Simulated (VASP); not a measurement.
# GaSb in VASP: notebook

GaSb is run at these levels: PBE+D3(BJ); tasks: single point.

All numbers are computed with VASP 6.6.1; they aren't measurements. Logs are shortened: lines on timing, memory, paths and dates and some standing lists are left out, and cuts for length are marked.

## Step 1: The cell of the first run

The cell holds a slab with vacuum, 2 atoms: a = 4.429 Å, b = 4.429 Å, c = 28.000 Å, α = 90.00°, β = 90.00°, γ = 120.00°.

## Step 2: Single point, PBE+D3(BJ)

The input, INCAR:

```
SYSTEM = GaSb
ALGO = Normal ; DIPOL = 0.5 0.5 0.500
EDIFF = 1E-6 ; ENCUT = 400
GGA = PE ; GGA_COMPAT = .FALSE.
IDIPOL = 3 ; ISIF = 2
ISMEAR = 0 ; IVDW = 12
LASPH = .TRUE. ; LCHARG = .TRUE.
LDIPOL = .TRUE. ; LELF = .TRUE.
LREAL = .FALSE. ; LVACPOTAV = .TRUE.
LVHAR = .TRUE. ; LWAVE = .FALSE.
NBANDS = 16 ; NELM = 120
NELMDL = -8 ; PREC = Accurate
SIGMA = 0.1
```

The input, KPOINTS:

```
k-points
0
G
  6 6 1
  0 0 0
```

The input, POSCAR:

```
GaSb
1.0
    4.4293168774      0.0000000000      0.0000000000
   -2.2146584387      3.8359009372      0.0000000000
    0.0000000000      0.0000000000     28.0000000000
Ga Sb
1 1
Direct
    0.3333333333      0.6666666667      0.5093214286
    0.6666666667      0.3333333333      0.4906785714
```

Potentials or basis: VASP PAW PBE potentials, release 64 (Ga_d, Sb).

Launch:

```sh
$ cat potpaw_PBE.64/Ga_d/POTCAR potpaw_PBE.64/Sb/POTCAR > POTCAR
$ mpirun -np 1 vasp_std > vasp.out
```

OUTCAR:

```text
SYSTEM = GaSb
   EDIFF = 1E-6
   ENCUT = 400
   GGA = PE
   ISIF = 2
   ISMEAR = 0
   IVDW = 12
   LASPH = .TRUE.
   LREAL = .FALSE.
   NELM = 120
   NELMDL = -8
   PREC = Accurate
 IVDW          = 12

 ion  position               nearest neighbor table
   1  0.333  0.667  0.509-   2 2.61   2 2.61   2 2.61
   2  0.667  0.333  0.491-   1 2.61   1 2.61   1 2.61

  LATTYP: Found a hexagonal cell.
 ALAT       =     4.4293168774
 C/A-ratio  =     6.3215165623

  Lattice vectors:

 A1 = (   4.4293168774,   0.0000000000,   0.0000000000)
 A2 = (  -2.2146584387,   3.8359009372,   0.0000000000)
 A3 = (   0.0000000000,   0.0000000000,  28.0000000000)

Analysis of symmetry for initial positions (statically):
=====================================================================
 Subroutine PRICEL returns:
 Original cell was already a primitive cell.

 Routine SETGRP: Setting up the symmetry group for a
 hexagonal supercell.

 Subroutine GETGRP returns: Found  6 space group operations
 (whereof  6 operations were pure point group operations)
 out of a pool of 24 trial point group operations.

The static configuration has the point symmetry C_3v.

Analysis of symmetry for dynamics (positions and initial velocities):
=====================================================================
 Subroutine PRICEL returns:
 Original cell was already a primitive cell.

 Routine SETGRP: Setting up the symmetry group for a
 hexagonal supercell.

 Subroutine GETGRP returns: Found  6 space group operations
 (whereof  6 operations were pure point group operations)
 out of a pool of 24 trial point group operations.

The dynamic configuration has the point symmetry C_3v.

 Subroutine INISYM returns: Found  6 space group operations
 (whereof  6 operations are pure point group operations),
 and found     1 'primitive' translations

----------------------------------------------------------------------------------------

                                     Primitive cell

  volume of cell :     475.7318

  direct lattice vectors                    reciprocal lattice vectors
     4.429316877  0.000000000  0.000000000     0.225768449  0.130347475  0.000000000
    -2.214658439  3.835900937  0.000000000     0.000000000  0.260694949  0.000000000
     0.000000000  0.000000000 28.000000000     0.000000000  0.000000000  0.035714286

  length of vectors
     4.429316877  4.429316877 28.000000000     0.260694949  0.260694949  0.035714286

  position of ions in fractional coordinates (direct lattice)
     0.333333333  0.666666667  0.509321429
     0.666666667  0.333333333  0.490678571

  ion indices of the primitive-cell ions
   primitive index   ion index
                 1           1
                 2           2

----------------------------------------------------------------------------------------

 KPOINTS: k-points

Automatic generation of k-mesh.
 Grid dimensions read from file:
 generate k-points for:    6    6    1

 Generating k-lattice:

  Cartesian coordinates                     Fractional coordinates (reciprocal lattice)
     0.037628075  0.021724579  0.000000000     0.166666667  0.000000000  0.000000000
     0.000000000  0.043449158  0.000000000     0.000000000  0.166666667  0.000000000
     0.000000000  0.000000000  0.035714286     0.000000000  0.000000000  1.000000000

  Length of vectors
     0.043449158  0.043449158  0.035714286

  Shift w.r.t. Gamma in fractional coordinates (k-lattice)
     0.000000000  0.000000000  0.000000000

 Subroutine IBZKPT returns following result:
 ===========================================

 Found      7 irreducible k-points:

 Following reciprocal coordinates:
            Coordinates               Weight
  0.000000  0.000000  0.000000      1.000000
  0.166667  0.000000  0.000000      6.000000
  0.333333  0.000000  0.000000      6.000000
  0.500000  0.000000  0.000000      3.000000
  0.166667  0.166667  0.000000      6.000000
  0.333333  0.166667  0.000000     12.000000
  0.333333  0.333333  0.000000      2.000000
   k-points           NKPTS =      7   k-points in BZ     NKDIM =      7   number of bands    NBANDS=     16
   number of dos      NEDOS =    301   number of ions     NIONS =      2
   total plane-waves  NPLWV = 172800
   dimension x,y,z NGX =    30 NGY =   30 NGZ =  192
   dimension x,y,z NGXF=    60 NGYF=   60 NGZF=  384
   ions per type =               1   1
   NGX,Y,Z   is equivalent  to a cutoff of  11.26, 11.26, 11.40 a.u.
   NGXF,Y,Z  is equivalent  to a cutoff of  22.52, 22.52, 22.80 a.u.
 SYSTEM =  GaSb
   PREC   = accura    normal or accurate (medium, high low for compatibility)
   ISTART =      0    job   : 0-new  1-cont  2-samecut
   ICHARG =      2    charge: 1-file 2-atom 10-const
   ISPIN  =      1    spin polarized calculation?
   LNONCOLLINEAR =      F non collinear calculations
   LSORBIT =      F    spin-orbit coupling
   LASPH  =      T    aspherical Exc in radial PAW
   ENCUT  =  400.0 eV  29.40 Ry    5.42 a.u.   7.22  7.22 45.66*2*pi/ulx,y,z
   NELM   =    120;   NELMIN=  2; NELMDL= -8     # of ELM steps
   EDIFF  = 0.1E-05   stopping-criterion for ELM
   LREAL  =      F    real-space projection
   EDIFFG = 0.1E-04   stopping-criterion for IOM
   NSW    =      0    number of steps for IOM
   IBRION =     -1    ionic relax: 0-MD 1-quasi-New 2-CG
   NFREE  =      0    steps in history (QN), initial steepest desc. (CG)
   ISIF   =      2    stress and relaxation
   ISYM   =      2    0-nonsym 1-usesym 2-fastsym
   POTIM  = 0.5000    time-step for ionic-motion
   TEBEG  =    0.0;   TEEND  =   0.0 temperature during run
   PSTRESS=    0.0 pullay stress
   NELECT =      18.0000    total number of electrons
   NUPDOWN=      -1.0000    fix difference up-down
   EMIN   =  10.00;   EMAX   =-10.00  energy-range for DOS
   EFERMI =   0.00;   METHOD = LEGACY
   ISMEAR =     0;   SIGMA  =   0.10  broadening in eV -4-tet -1-fermi 0-gaus
   EFERMI_NEDOS =   21; number of points for ismear=-14 and -15
   IALGO  =     38    algorithm
   IMIX   =      4    mixing-type and parameters
     AMIX     =   0.40;   BMIX     =  1.00
     AMIX_MAG =   1.60;   BMIX_MAG =  1.00
  volume/ion in A,a.u.               =     237.87      1605.20
  Fermi-wavevector in a.u.,A,eV,Ry     =   0.549598  1.038589  4.109744  0.302058
  Thomas-Fermi vector in A             =   1.580798
   LORBIT       =      0    0 simple, 1 ext, 2 COOP (PROOUT), +10 PAW based schemes
   GGA     = PE    functional components
   LHFCALC =     F    Hartree Fock is set to
   AEXX    =    0.0000 exact exchange contribution
   IVDW    =    12    specifies the selected vdW correction
   LEPSILON=     F    determine dielectric tensor
   LRPA    =     F    only Hartree local field effects (RPA)
 non-spin polarized calculation
 Gauss-broadening in eV      SIGMA  =   0.10
  energy-cutoff  :      400.00
  volume of cell :      475.73
 maximum number of plane-waves:      8673
 NGX is ok and might be reduce to    30
   NGX = 15   NGY = 15   NGZ = 91

 dipolmoment           0.000000      0.000000      0.000000 electrons x Angstroem

 number of electron      18.0000001 magnetization

 dipolmoment           0.000000      0.000000     -0.037321 electrons x Angstroem

 Free energy of the ion-electron system (eV)
  ---------------------------------------------------
  ext. energy  EPLUGINS =         0.00000000
  ---------------------------------------------------
  free energy    TOTEN  =        -6.54693650 eV

  energy without entropy =       -6.54469114  energy(sigma->0) =       -6.54581382

 E-fermi :  -3.7007     XC(G=0):  -1.5721

 val. band max:       -3.7970299137   @ k =   0.3333   0.3333   0.0000
 cond. band min:      -3.6341187702   @ k =   0.0000   0.0000   0.0000
 fundamental gap:      0.1629111435
 Fermi energy:        -3.7007122086

 k-point     1 :       0.0000    0.0000    0.0000
  band No.  band energies     occupation
      1     -18.6015      2.00000
      2     -18.5420      2.00000
      3     -18.5420      2.00000
      4     -18.4999      2.00000
      5     -18.4999      2.00000
      6     -13.8120      2.00000
[... 8 lines left out ...]
     15       1.0954      0.00000
     16       1.4658      0.00000

 k-point     2 :       0.1667    0.0000    0.0000
  band No.  band energies     occupation
      1     -18.5967      2.00000
      2     -18.5450      2.00000
      3     -18.5416      2.00000
      4     -18.5019      2.00000
      5     -18.4960      2.00000
      6     -13.5798      2.00000
[... 8 lines left out ...]
     15       1.2431      0.00000
     16       1.4804      0.00000

 k-point     3 :       0.3333    0.0000    0.0000
  band No.  band energies     occupation
      1     -18.5870      2.00000
      2     -18.5515      2.00000
      3     -18.5412      2.00000
      4     -18.5061      2.00000
      5     -18.4879      2.00000
      6     -12.9539      2.00000
[... 8 lines left out ...]
     15       2.6549      0.00000
     16       2.7535      0.00000

 k-point     4 :       0.5000    0.0000    0.0000
  band No.  band energies     occupation
      1     -18.5816      2.00000
      2     -18.5553      2.00000
      3     -18.5410      2.00000
      4     -18.5082      2.00000
      5     -18.4836      2.00000
      6     -12.4500      2.00000
[... 8 lines left out ...]
     15       3.2813      0.00000
     16       3.3757      0.00000

 k-point     5 :       0.1667    0.1667    0.0000
  band No.  band energies     occupation
      1     -18.5891      2.00000
      2     -18.5497      2.00000
      3     -18.5415      2.00000
      4     -18.5049      2.00000
      5     -18.4901      2.00000
      6     -13.1439      2.00000
[... 8 lines left out ...]
     15       1.9752      0.00000
     16       2.3841      0.00000

 k-point     6 :       0.3333    0.1667    0.0000
  band No.  band energies     occupation
      1     -18.5800      2.00000
      2     -18.5558      2.00000
      3     -18.5418      2.00000
      4     -18.5081      2.00000
      5     -18.4842      2.00000
      6     -12.4810      2.00000
[... 8 lines left out ...]
     15       2.9226      0.00000
     16       3.1311      0.00000

 k-point     7 :       0.3333    0.3333    0.0000
  band No.  band energies     occupation
      1     -18.5738      2.00000
      2     -18.5598      2.00000
      3     -18.5424      2.00000
      4     -18.5092      2.00000
      5     -18.4827      2.00000
      6     -12.1590      2.00000
[... 8 lines left out ...]
     15       2.9190      0.00000
     16       3.1763      0.00000

------------------------ aborting loop because EDIFF is reached ----------------------------------------

 Edisp (eV)   -0.27120

 E8    (eV) :    -0.1354

  FORCE on cell =-STRESS in cart. coord.  units (eV):
  Direction    XX          YY          ZZ          XY          YZ          ZX
  --------------------------------------------------------------------------------------
  -------------------------------------------------------------------------------------
  Total      -0.57309    -0.57309     0.09576     0.00000     0.00000     0.00000
  in kB      -1.93006    -1.93006     0.32251     0.00000     0.00000     0.00000
  external pressure =       -1.18 kB  Pullay stress =        0.00 kB

 VOLUME and BASIS-vectors are now :
 -----------------------------------------------------------------------------
  energy-cutoff  :      400.00
  volume of cell :      475.73
      direct lattice vectors                 reciprocal lattice vectors
     4.429316877  0.000000000  0.000000000     0.225768449  0.130347475  0.000000000
    -2.214658439  3.835900937  0.000000000     0.000000000  0.260694949  0.000000000
     0.000000000  0.000000000 28.000000000     0.000000000  0.000000000  0.035714286

 POSITION                                       TOTAL-FORCE (eV/Angst)
 -----------------------------------------------------------------------------------
     -0.00000      2.55727     14.26100        -0.000000      0.000000      0.291937
      2.21466      1.27863     13.73900         0.000000     -0.000000     -0.291937
 -----------------------------------------------------------------------------------
    total drift:                                0.000001      0.000000      0.000933

  FREE ENERGIE OF THE ION-ELECTRON SYSTEM (eV)
  ---------------------------------------------------
  free  energy   TOTEN  =        -6.8181336242 eV

  energy  without entropy=       -6.8158882705  energy(sigma->0) =       -6.81701095

 vacuum level on the upper side and lower side of the slab         0.929         1.326
```

Run time: 93 s. Hardware: 1 thread of Intel Xeon 8481C, shared host; peak memory 0.42 GiB.

What came out:

| Item | Value |
| --- | --- |
| Free energy | -6.8181 eV |
| Largest force | 0.292 eV/Å |
| Band gap on the k mesh | 0.16 eV (least direct gap 0.56 eV) |
| Dispersion energy per atom | -0.136 eV |

Forces on the atoms (eV/Å):
```
Ga   0.000  0.000  0.292
Sb   0.000  0.000 -0.292
```

Levels at points of the mesh, in eV from the valence-band top:
```
           k point  band 7  band 8  band 9  band 10  band 11  band 12
(0.00, 0.00, 0.00)   -2.28   -0.40   -0.40     0.16     3.26     3.92
(0.50, 0.00, 0.00)   -5.93   -1.66   -0.48     1.28     2.01     5.79
```

Caveat: semilocal functionals underestimate gaps, and a narrow one can read as zero; spin-orbit coupling is left out, which moves the levels of the heavy elements.

## Step 3: Single point, PBE+D3(BJ)

This run uses another cell than the first one.

The input, INCAR:

```
  PREC = Accurate
  ENCUT = 400
  EDIFF = 1E-6
  ISMEAR = 0
  SIGMA = 0.01
  LREAL = False
  LASPH = True
  NELM = 120
  ALGO = Normal
  ISIF = 2
  LWAVE = False
  LCHARG = False
  LDIPOL = True
  IDIPOL = 3
  DIPOL = 0.5 0.5 0.500
  GGA = PE
  IVDW = 12
  NBANDS = 16
  GGA_COMPAT = False
  NELMDL = -8
```

The input, KPOINTS:

```
regular mesh
0
Gamma
  12 12 1
```

The input, POSCAR:

```
GaSb
1.0
    4.3491506729      0.0000000000      0.0000000000
   -2.1745753365      3.7664749677      0.0000000000
    0.0000000000      0.0000000000     28.0000000000
Ga Sb
1 1
Direct
    0.3333333333      0.6666666667      0.5125770105
    0.6666666667      0.3333333333      0.4874229895
```

Potentials or basis: VASP PAW PBE potentials, release 64 (Ga_d, Sb).

Launch:

```sh
$ cat potpaw_PBE.64/Ga_d/POTCAR potpaw_PBE.64/Sb/POTCAR > POTCAR
$ mpirun -np 1 vasp_std > vasp.out
```

OUTCAR:

```text
PREC = Accurate
   ENCUT = 400
   EDIFF = 1E-6
   ISMEAR = 0
   LREAL = False
   LASPH = True
   NELM = 120
   ISIF = 2
   GGA = PE
   IVDW = 12
   NELMDL = -8
 IVDW          = 12

 ion  position               nearest neighbor table
   1  0.333  0.667  0.513-   2 2.61   2 2.61   2 2.61
   2  0.667  0.333  0.487-   1 2.61   1 2.61   1 2.61

  LATTYP: Found a hexagonal cell.
 ALAT       =     4.3491506729
 C/A-ratio  =     6.4380386208

  Lattice vectors:

 A1 = (   4.3491506729,   0.0000000000,   0.0000000000)
 A2 = (  -2.1745753365,   3.7664749677,   0.0000000000)
[... 549 lines left out ...]

  FORCE on cell =-STRESS in cart. coord.  units (eV):
  Direction    XX          YY          ZZ          XY          YZ          ZX
  --------------------------------------------------------------------------------------
  -------------------------------------------------------------------------------------
  Total      -0.01750    -0.01750    -0.04654     0.00000     0.00000    -0.00000
  in kB      -0.06111    -0.06111    -0.16256     0.00000     0.00000    -0.00000
  external pressure =       -0.09 kB  Pullay stress =        0.00 kB

 VOLUME and BASIS-vectors are now :
 -----------------------------------------------------------------------------
  energy-cutoff  :      400.00
  volume of cell :      458.67
      direct lattice vectors                 reciprocal lattice vectors
     4.349150673  0.000000000  0.000000000     0.229929951  0.132750119  0.000000000
    -2.174575336  3.766474968  0.000000000     0.000000000  0.265500238  0.000000000
     0.000000000  0.000000000 28.000000000     0.000000000  0.000000000  0.035714286

 POSITION                                       TOTAL-FORCE (eV/Angst)
 -----------------------------------------------------------------------------------
     -0.00000      2.51098     14.35216         0.000000      0.000000      0.015001
      2.17458      1.25549     13.64784        -0.000000     -0.000000     -0.015001
 -----------------------------------------------------------------------------------
    total drift:                               -0.000000      0.000001      0.001594

  FREE ENERGIE OF THE ION-ELECTRON SYSTEM (eV)
  ---------------------------------------------------
  free  energy   TOTEN  =        -6.8779370487 eV

  energy  without entropy=       -6.8779370487  energy(sigma->0) =       -6.87793705

 vacuum level on the upper side and lower side of the slab         0.873         1.389
```

stdout:

```text
POSCAR found type information on POSCAR GaSb
 POSCAR found :  2 types and       2 ions
 scaLAPACK will be used
 LDA part: xc-table for (Slater+PW92), standard interpolation
 POSCAR, INCAR and KPOINTS ok, starting setup
 FFT: planning ... GRIDC
 FFT: planning ... GRID_SOFT
 FFT: planning ... GRID
 WAVECAR not read
 entering main loop
```

Run time: 2.3 min. Hardware: 1 thread of Intel Xeon (Emerald Rapids), shared host; peak memory 0.43 GiB.

What came out:

* Free energy: -6.8779 eV
* Largest force: 0.015 eV/Å
* Band gap on the k mesh: 0.93 eV
* Dispersion energy per atom: -0.141 eV

Forces on the atoms (eV/Å):
```
Ga   0.000  0.000  0.015
Sb   0.000  0.000 -0.015
```

Levels at points of the mesh, in eV from the valence-band top:
| k point | band 7 | band 8 | band 9 | band 10 | band 11 | band 12 |
| --- | --- | --- | --- | --- | --- | --- |
| (0.00, 0.00, 0.00) | -2.51 | 0.00 | 0.00 | 0.93 | 2.94 | 4.22 |
| (0.50, 0.00, 0.00) | -5.73 | -1.34 | -0.58 | 1.28 | 2.31 | 5.63 |

Caveat: spin-orbit coupling is left out, which moves the levels of the heavy elements.
